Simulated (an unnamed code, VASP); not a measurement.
# Two plane-wave programs on BaTe

```
CELL_PARAMETERS angstrom
0.00000 3.96800 3.96800
3.96800 0.00000 3.96800
3.96800 3.96800 0.00000
ATOMIC_POSITIONS crystal
Ba 0.00000 0.00000 0.00000
Te 0.25000 0.25000 0.25000
```

Change from the starting cell: volume scaled by 1.04, PAW files.

Alike in both runs: task electric field gradients; functional PBE; k mesh 11 × 11 × 11; occupations fermi-dirac, width 0.05 eV; no spin polarisation.

```csv
,VASP,unnamed code
version,VASP 6.6.1,unnamed code
potentials or method,"VASP PAW PBE potentials, release 64 (Ba_sv, Te)","PAW with the unnamed code's default frozen-core files, scalar-relativistic"
plane-wave cutoff (eV),520,420
valence electrons in the cell,16,26
```

The unnamed code gave:

```
gap on the k mesh at the Fermi level (eV) : 2.52
pressure (GPa)                            : -0.7
```

Q: What did VASP give for the same quantities?

A: gap on the k mesh at the Fermi level (eV): 2.53; pressure (GPa): -0.5.

The functional is the same, so the differences come from potentials, cutoffs and numerics. VASP's potentials hold 16 valence electrons a cell and the unnamed code's 26, so a difference there can come from the potentials and not from the codes.

Neither program's run includes spin-orbit coupling.
